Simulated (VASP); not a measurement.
# Hg2O in VASP: notebook

The runs below take Hg2O through single point, with PBE.

All numbers are computed with VASP 6.6.1; they aren't measurements. Logs are shortened: lines on timing, memory, paths and dates and some standing lists are left out, and cuts for length are marked.

## Step 1: The cell of the first run

The typed cell holds 3 atoms: a = 3.600 Å, b = 3.600 Å, c = 5.141 Å, α = 82.25°, β = 82.25°, γ = 88.56°.

## Step 2: Single point, PBE (21.81 Å³/atom)

Input file INCAR:

```
SYSTEM = Hg2O
PREC = Accurate
ENCUT = 520
EDIFF = 1E-7
ISMEAR = 0
SIGMA = 0.1
LREAL = .False.
LASPH = .True.
NELM = 60
ALGO = Normal
ISIF = 2
LWAVE = .False.
LCHARG = .False.
GGA = PE
NBANDS = 22
```

Input file KPOINTS:

```
regular mesh
0
Gamma
  10 10 8
  0 0 0
```

Input file POSCAR:

```
Hg2O
1.0
    3.5951485647     -0.1787859560     -0.0629015629
    0.2670793797      3.5888707992     -0.0965059365
    0.8202590067      0.7695414947      5.0163218875
Hg O
2 1
Direct
    0.2832461148      0.3108514365      0.2026938045
    0.9120835838      0.9397331705      0.6294847748
    0.4347089215      0.7882947429      0.9161067706
```

Potentials or basis: VASP PAW PBE potentials, release 64 (Hg, O).

The run is started by

```sh
> cat potpaw_PBE.64/Hg/POTCAR potpaw_PBE.64/O/POTCAR > POTCAR
> mpirun -np 1 vasp_std > vasp.out
```

OUTCAR:

```text
SYSTEM = Hg2O
   PREC = Accurate
   ENCUT = 520
   EDIFF = 1E-7
   ISMEAR = 0
   LREAL = .False.
   LASPH = .True.
   NELM = 60
   ISIF = 2
   GGA = PE

 ion  position               nearest neighbor table
   1  0.283  0.311  0.203-   3 2.14   3 2.55   2 2.63   2 3.48   2 3.48   2 3.80   2 3.83   2 3.83

   2  0.912  0.940  0.629-   3 2.14   3 2.55   1 2.63   1 3.48   1 3.48   1 3.80   1 3.83   1 3.83

   3  0.435  0.788  0.916-   2 2.14   1 2.14   1 2.55   2 2.55

  LATTYP: Found a base centered monoclinic cell.
 ALAT       =    20.1187261093
 B/A-ratio  =     0.2498750311
 C/A-ratio  =     0.3944724094
 COS(beta)  =    -0.9866269174

  Lattice vectors:

 A1 = (  -8.2776355158,  -4.0008403819,  -4.7940128252)
 A2 = (  -4.9495663308,  -7.7684971371,  -4.7604084516)
 A3 = (   4.6824869511,   4.1796263379,   4.8569143881)

Analysis of symmetry for initial positions (statically):
=====================================================================
 Subroutine PRICEL returns:
 Original cell was already a primitive cell.

 Routine SETGRP: Setting up the symmetry group for a
 base centered monoclinic supercell.

 Subroutine GETGRP returns: Found  1 space group operations
 (whereof  1 operations were pure point group operations)
 out of a pool of  4 trial point group operations.

The static configuration has the point symmetry C_1 .

Analysis of symmetry for dynamics (positions and initial velocities):
=====================================================================
 Subroutine PRICEL returns:
 Original cell was already a primitive cell.

 Routine SETGRP: Setting up the symmetry group for a
 base centered monoclinic supercell.

 Subroutine GETGRP returns: Found  1 space group operations
 (whereof  1 operations were pure point group operations)
 out of a pool of  4 trial point group operations.

The dynamic configuration has the point symmetry C_1 .

 Subroutine INISYM returns: Found  1 space group operations
 (whereof  1 operations are pure point group operations),
 and found     1 'primitive' translations

----------------------------------------------------------------------------------------

                                     Primitive cell

  volume of cell :      65.4161

  direct lattice vectors                    reciprocal lattice vectors
[... 85 lines left out ...]
   LSORBIT =      F    spin-orbit coupling
   LASPH  =      T    aspherical Exc in radial PAW
   ENCUT  =  520.0 eV  38.22 Ry    6.18 a.u.   6.69  6.69  9.56*2*pi/ulx,y,z
   NELM   =     60;   NELMIN=  2; NELMDL= -5     # of ELM steps
   EDIFF  = 0.1E-06   stopping-criterion for ELM
   LREAL  =      F    real-space projection
   EDIFFG = 0.1E-05   stopping-criterion for IOM
   NSW    =      0    number of steps for IOM
   IBRION =     -1    ionic relax: 0-MD 1-quasi-New 2-CG
   NFREE  =      0    steps in history (QN), initial steepest desc. (CG)
   ISIF   =      2    stress and relaxation
   ISYM   =      2    0-nonsym 1-usesym 2-fastsym
   POTIM  = 0.5000    time-step for ionic-motion
   TEBEG  =    0.0;   TEEND  =   0.0 temperature during run
   PSTRESS=    0.0 pullay stress
   NELECT =      30.0000    total number of electrons
   NUPDOWN=      -1.0000    fix difference up-down
   EMIN   =  10.00;   EMAX   =-10.00  energy-range for DOS
   EFERMI =   0.00;   METHOD = LEGACY
   ISMEAR =     0;   SIGMA  =   0.10  broadening in eV -4-tet -1-fermi 0-gaus
   EFERMI_NEDOS =   21; number of points for ismear=-14 and -15
   IALGO  =     38    algorithm
   IMIX   =      4    mixing-type and parameters
     AMIX     =   0.40;   BMIX     =  1.00
     AMIX_MAG =   1.60;   BMIX_MAG =  1.00
  volume/ion in A,a.u.               =      21.81       147.15
  Fermi-wavevector in a.u.,A,eV,Ry     =   1.262468  2.385718 21.685304  1.593825
  Thomas-Fermi vector in A             =   2.395874
   LORBIT       =      0    0 simple, 1 ext, 2 COOP (PROOUT), +10 PAW based schemes
   GGA     = PE    functional components
   LHFCALC =     F    Hartree Fock is set to
   AEXX    =    0.0000 exact exchange contribution
   IVDW    =     0    specifies the selected vdW correction
   LEPSILON=     F    determine dielectric tensor
   LRPA    =     F    only Hartree local field effects (RPA)
 non-spin polarized calculation
 Gauss-broadening in eV      SIGMA  =   0.10
  energy-cutoff  :      520.00
  volume of cell :       65.42
 maximum number of plane-waves:      1782
   NGX = 13   NGY = 13   NGZ = 19

 number of electron      30.0000001 magnetization

 Free energy of the ion-electron system (eV)
  ---------------------------------------------------
  ext. energy  EPLUGINS =         0.00000000
  ---------------------------------------------------
  free energy    TOTEN  =        -5.72580095 eV

  energy without entropy =       -5.72539651  energy(sigma->0) =       -5.72559873

 E-fermi :   0.9678     XC(G=0):  -9.7810

 val. band max:        0.7395574673   @ k =  -0.4000   0.5000  -0.3750
 cond. band min:       0.9783345403   @ k =   0.5000   0.5000   0.3750
 fundamental gap:      0.2387770730
 Fermi energy:         0.9677734862

 k-point     1 :       0.0000    0.0000    0.0000
  band No.  band energies     occupation
      1     -16.3705      2.00000
      2      -6.2642      2.00000
      3      -6.1629      2.00000
      4      -5.6990      2.00000
      5      -5.6045      2.00000
      6      -5.4487      2.00000
[... 589 lines left out ...]
     21      11.3556      0.00000
     22      13.1091      0.00000

 [... further k-points ...]

------------------------ aborting loop because EDIFF is reached ----------------------------------------

  FORCE on cell =-STRESS in cart. coord.  units (eV):
  Direction    XX          YY          ZZ          XY          YZ          ZX
  --------------------------------------------------------------------------------------
  -------------------------------------------------------------------------------------
  Total        0.4990273      0.4705300      0.7576222      0.0964117     -0.2576091     -0.2955254
  in kB       12.2222185     11.5242589     18.5557461      2.3613232     -6.3093846     -7.2380332
  external PRESSURE =      14.1007412 kB  Pullay stress =       0.0000000 kB

 VOLUME and BASIS-vectors are now :
 -----------------------------------------------------------------------------
  energy-cutoff  :      520.00
  volume of cell :       65.42
      direct lattice vectors                 reciprocal lattice vectors
     3.595148565 -0.178785956 -0.062901563     0.276341572 -0.021690613 -0.041859323
     0.267079380  3.588870799 -0.096505937     0.012969929  0.276476425 -0.044534379
     0.820259007  0.769541495  5.016321888     0.003714672  0.005046973  0.197967589

 POSITION                                       TOTAL-FORCE (eV/Angst)
 -----------------------------------------------------------------------------------
      1.26760      1.22095      0.96896         0.010385     -0.058779      0.017812
      4.04640      3.69393      3.00964         0.057474     -0.017414     -0.017118
      2.52483      3.45635      4.49207        -0.067859      0.076193     -0.000694
 -----------------------------------------------------------------------------------
    total drift:                               -0.000452     -0.000055     -0.000411

  FREE ENERGIE OF THE ION-ELECTRON SYSTEM (eV)
  ---------------------------------------------------
  free  energy   TOTEN  =        -5.7258009450 eV

  energy  without entropy=       -5.7253965053  energy(sigma->0) =       -5.72559873
```

Run time: 9.7 min. Hardware: 1 thread of Intel Xeon Platinum 8488C (Sapphire Rapids), shared host; peak memory 0.58 GiB.

What came out:

```yaml
Free_energy: -5.7258 eV
Pressure: 1.4 GPa
Largest_force: 0.102 eV/Å
Band_gap_on_the_k_mesh: zero (bands 15 and 16 overlap by 0.59 eV)
```

Forces on the atoms (eV/Å):
```
Hg   0.010 -0.059  0.018
Hg   0.057 -0.017 -0.017
O   -0.068  0.076 -0.001
```

Levels at points of the mesh, in eV from the Fermi level:
| k point | band 13 | band 14 | band 15 | band 16 | band 17 | band 18 |
| --- | --- | --- | --- | --- | --- | --- |
| (0.00, 0.00, 0.00) | -3.12 | -1.36 | -1.09 | 3.51 | 3.72 | 8.03 |
| (0.50, 0.00, 0.00) | -2.19 | -1.41 | -0.99 | 0.74 | 3.34 | 6.48 |
| (0.00, 0.50, 0.00) | -2.19 | -1.41 | -0.99 | 0.74 | 3.34 | 6.48 |
| (0.50, 0.50, 0.00) | -3.00 | -1.96 | -0.62 | 2.47 | 3.06 | 4.73 |
| (0.00, 0.00, 0.50) | -1.40 | -1.26 | -0.61 | -0.47 | 7.58 | 7.88 |
| (0.50, 0.00, 0.50) | -3.44 | -2.13 | -1.02 | 2.10 | 3.22 | 4.45 |
| (0.00, 0.50, 0.50) | -3.44 | -2.13 | -1.02 | 2.10 | 3.22 | 4.45 |
| (0.50, 0.50, 0.50) | -2.90 | -2.26 | 0.11 | 1.93 | 2.99 | 3.38 |

Caveat: semilocal functionals underestimate gaps, and a narrow one can read as zero; spin-orbit coupling is left out, which moves the levels of the heavy elements.

## Step 3: Single point, PBE

This run uses another cell than the first one, of 22.48 Å³/atom.

Input file INCAR:

```
PREC = Accurate
ENCUT = 520
EDIFF = 1E-6
ISMEAR = 0
SIGMA = 0.1
LREAL = False
LASPH = True
NELM = 100
ALGO = Normal
ISIF = 2
LWAVE = False
LCHARG = False
GGA = PE
NBANDS = 22
```

Input file KPOINTS:

```
Automatic mesh
0
Gamma
  10 10 8
```

Input file POSCAR:

```
Hg2O
1.0
    3.6378974639     -0.1827685388     -0.0320455567
    0.2681202184      3.6318930615     -0.0662426716
    0.8754537787      0.8184399054      5.0625367950
Hg O
2 1
Direct
    0.2837173954      0.3099402660      0.2011714962
    0.9129492178      0.9392808817      0.6309946631
    0.4333720069      0.7896582023      0.9161191906
```

Potentials or basis: VASP PAW PBE potentials, release 64 (Hg, O).

The run is started by

```sh
> cat potpaw_PBE.64/Hg/POTCAR potpaw_PBE.64/O/POTCAR > POTCAR
> mpirun -np 1 vasp_std > vasp.out
```

Wall time 5.5 min (1 thread of Intel Xeon Platinum 8488C (Sapphire Rapids), shared host); peak memory 0.59 GiB.

It converged, with:

```
Free energy            : -5.7317 eV
Pressure               : 0.8 GPa
Largest force          : 0.099 eV/Å
Band gap on the k mesh : zero (bands 15 and 16 overlap by 0.43 eV)
```

Forces in eV/Å, atoms in the order of the input:
```
Hg   0.006 -0.060  0.018
Hg   0.060 -0.014 -0.017
O   -0.066  0.073 -0.001
```

Stress tensor (GPa, compression positive):
```
 0.58  0.20 -0.65
 0.20  0.52 -0.56
-0.65 -0.56  1.17
```

Levels at points of the mesh, in eV from the Fermi level:
```
           k point  band 13  band 14  band 15  band 16  band 17  band 18
(0.00, 0.00, 0.00)    -3.04    -1.31    -1.03     3.55     3.67     8.03
(0.50, 0.00, 0.00)    -2.16    -1.35    -0.95     0.86     3.30     6.34
(0.00, 0.50, 0.00)    -2.16    -1.35    -0.95     0.87     3.30     6.34
(0.50, 0.50, 0.00)    -2.93    -1.92    -0.63     2.45     3.10     4.83
(0.00, 0.00, 0.50)    -1.36    -1.28    -0.53    -0.39     7.46     7.69
(0.50, 0.00, 0.50)    -3.35    -2.04    -0.98     2.12     3.18     4.51
(0.00, 0.50, 0.50)    -3.35    -2.04    -0.98     2.12     3.18     4.51
(0.50, 0.50, 0.50)    -2.84    -2.16     0.05     1.98     3.06     3.43
```

Caveat: semilocal functionals underestimate gaps, and a narrow one can read as zero; spin-orbit coupling is left out, which moves the levels of the heavy elements.

## Step 4: Single point, PBE

This run uses another cell than the first one, of 22.48 Å³/atom.

Input file INCAR:

```
SYSTEM = Hg2O
ALGO = Normal ; EDIFF = 1E-6
ENCUT = 520 ; GGA = PE
ISIF = 2 ; ISMEAR = 0
LASPH = .True. ; LCHARG = .False.
LREAL = .False. ; LWAVE = .False.
NBANDS = 22 ; NELM = 100
PREC = Accurate ; SIGMA = 0.1
```

Input file KPOINTS:

```
k-points
0
Gamma
  10 10 8
  0 0 0
```

Input file POSCAR:

```
Hg2O
1.0
    3.6379742418     -0.2089721745     -0.0385772858
    0.2422008100      3.6353772355     -0.0729022368
    0.8597183747      0.8046936498      5.0536307629
Hg O
2 1
Direct
    0.2836467428      0.3102957631      0.2011899105
    0.9126625041      0.9393332389      0.6309984026
    0.4337293732      0.7892503480      0.9160970369
```

The run is started by

```sh
> cat potpaw_PBE.64/Hg/POTCAR potpaw_PBE.64/O/POTCAR > POTCAR
> mpirun -np 1 vasp_std > vasp.out
```

Run time: 5.6 min. Hardware: 1 thread of Intel Xeon Platinum 8488C (Sapphire Rapids), shared host; peak memory 0.59 GiB.

Results (log left out):

| Property | Result |
| --- | --- |
| Free energy | -5.7316 eV |
| Pressure | 0.8 GPa |
| Largest force | 0.101 eV/Å |
| Band gap on the k mesh | zero (bands 15 and 16 overlap by 0.40 eV) |

Forces in eV/Å, atoms in the order of the input:
```
Hg   0.007 -0.061  0.019
Hg   0.060 -0.014 -0.018
O   -0.067  0.075 -0.001
```

Stress tensor (GPa, compression positive):
```
 0.59  0.21 -0.64
 0.21  0.52 -0.56
-0.64 -0.56  1.18
```

Levels at points of the mesh, in eV from the Fermi level:
```
           k point  band 12  band 13  band 14  band 15  band 16  band 17  band 18  band 19
(0.00, 0.00, 0.00)    -5.14    -3.02    -1.30    -1.02     3.57     3.69     8.04     8.81
(0.50, 0.00, 0.00)    -4.26    -2.14    -1.33    -0.93     0.88     3.34     6.37     7.37
(0.00, 0.50, 0.00)    -4.26    -2.14    -1.33    -0.93     0.88     3.34     6.37     7.37
(0.50, 0.50, 0.00)    -3.17    -2.95    -1.88    -0.62     2.43     3.15     4.82     5.84
(0.00, 0.00, 0.50)    -5.06    -1.35    -1.26    -0.51    -0.37     7.45     7.71     8.56
(0.50, 0.00, 0.50)    -3.74    -3.33    -2.03    -0.97     2.14     3.19     4.52     9.37
(0.00, 0.50, 0.50)    -3.74    -3.33    -2.03    -0.97     2.14     3.19     4.52     9.37
(0.50, 0.50, 0.50)    -3.19    -2.85    -2.13     0.04     2.06     3.03     3.43     6.45
```

Caveat: semilocal functionals underestimate gaps, and a narrow one can read as zero; spin-orbit coupling is left out, which moves the levels of the heavy elements.

## Step 5: The runs side by side

| cell | gap on the mesh (eV) | pressure (GPa) | largest force (eV/Å) |
| --- | --- | --- | --- |
| a = 3.600, b = 3.600, c = 5.141 Å, angles 82.2, 82.2, 88.6°, 3 atoms, atomic positions A | none | 1.4 | 0.10 |
| a = 3.643, b = 3.642, c = 5.202 Å, angles 81.3, 81.3, 88.6°, 3 atoms, atomic positions B | none | 0.8 | 0.10 |
| a = 3.644, b = 3.644, c = 5.189 Å, angles 81.6, 81.6, 89.5°, 3 atoms, atomic positions C | none | 0.8 | 0.10 |

Alike in all rows: task single point; level PBE; potentials or basis VASP PAW PBE potentials, release 64 (Hg, O); no spin polarisation; k mesh 10 × 10 × 8; cutoff (eV) 520; smearing gaussian 0.1 eV.

Caveats: semilocal functionals underestimate gaps, and a narrow one can read as zero; spin-orbit coupling is left out, which moves the levels of the heavy elements.

Absolute energies hang on the potentials; compare differences alone.

The gap in the log of VASP goes by the Fermi energy; the results here count the filled bands.